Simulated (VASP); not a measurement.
Wanted: the native input for a VASP 6.6.1 run.

```yaml
Task: single point
Functional: PBE
Potentials_or_basis: VASP PAW PBE potentials, release 64 (Zn, Si, N)
Cutoff: 600 eV
k_mesh: 4 × 4 × 4
Occupations: gaussian, width 0.1 eV
Spin: no spin polarisation
Dipole_correction: no
Further_INCAR_settings: ALGO = Normal; EDIFF = 1e-06; NBANDS = 38
```

The structure of Zn4SiN lies in POSCAR:

```
Zn4SiN
1.0
    0.0000000000      3.4838702300      3.4838702300
    3.4838702300      0.0000000000      3.4838702300
    3.4838702300      3.4838702300      0.0000000000
Zn Si N
4 1 1
Direct
    0.8748729900      0.3753810200      0.8748729900
    0.3753810200      0.8748729900      0.8748729900
    0.8748729900      0.8748729900      0.8748729900
    0.8748729900      0.8748729900      0.3753810200
    0.5000000000      0.5000000000      0.5000000000
    0.2500000000      0.2500000000      0.2500000000
```

The cell was generated, and may not be a known phase.

One way to write it, as run:

INCAR

```
PREC     = Accurate       # precision mode
ENCUT    = 600            # plane-wave cutoff, eV
EDIFF    = 1E-6           # SCF threshold, eV
ISMEAR   = 0              # smearing method
SIGMA    = 0.1            # smearing width, eV
LREAL    = F              # projectors in reciprocal space
LASPH    = T              # aspherical terms in the spheres
NELM     = 120            # most SCF steps
ALGO     = Normal         # electronic algorithm
ISIF     = 2              # what is computed and relaxed
LWAVE    = F              # write WAVECAR
LCHARG   = T              # write CHGCAR
GGA      = PE             # functional
LELF     = T              # ELF
LVHAR    = T            
NBANDS   = 38             # bands
GGA_COMPAT= F
```

KPOINTS

```
regular mesh
0
Gamma
  4 4 4
```

Potentials or basis: VASP PAW PBE potentials, release 64 (Zn, Si, N).

Run with:

```bash
$ cat potpaw_PBE.64/Zn/POTCAR potpaw_PBE.64/Si/POTCAR potpaw_PBE.64/N/POTCAR > POTCAR
$ mpirun -np 1 vasp_std > vasp.out
```

It gave:

The pressure is 2.9 GPa, the largest force is 0.077 eV/Å and the band gap on the k mesh is zero (an odd number of electrons rules out a gap without spin polarisation).

Caveat: the k points lie up to 0.39 Å⁻¹ apart, too coarse for converged energies and pressures of a metal.

Wall time 70 s on 1 thread of Intel Xeon 8481C, on a shared host, peak memory 0.25 GiB.
